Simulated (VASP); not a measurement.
Runs of VASP 6.6.1 on Na3SF. The structure is that of space group Pm-3m (No. 221), or close to it. The cells are those of the table. 

```tsv
cell	k mesh	smearing	gap on the mesh (eV)	pressure (GPa)
a = 4.457 Å, 5 atoms	4 × 4 × 4	gaussian 0.1 eV	2.33	-0.1
a = 4.362 Å, 5 atoms	6 × 6 × 6	gaussian 0.02 eV	2.66	2.5
a = 4.596 Å, 5 atoms	6 × 6 × 6	gaussian 0.02 eV	(a)	-2.8
a = 4.453 Å, 5 atoms	6 × 6 × 6	gaussian 0.02 eV	2.35	0.0
a = 4.315 Å, 5 atoms	6 × 6 × 6	gaussian 0.02 eV	2.84	(b)
a = 4.497 Å, 5 atoms	6 × 6 × 6	gaussian 0.02 eV	2.22	-1.0
```

Alike in all rows: task single point; level PBE; potentials or basis VASP PAW PBE potentials, release 64 (Na_pv, S, F); no spin polarisation; cutoff (eV) 600.

Question: Fill in the values left out.

Answer: (a) 1.93; (b) 4.2.

Caveats: the cell stands under pressure (at least some runs).

A k mesh can miss the band edges.

Time and hardware: 6 timed runs behind this (PBE single point; inputs of 5 atoms) took 20 to 92 s of wall time each (median 62 s), on one MPI rank of Intel Xeon (Emerald Rapids) or Intel Xeon 8481C. The hosts were shared with other jobs, which can slow a run.
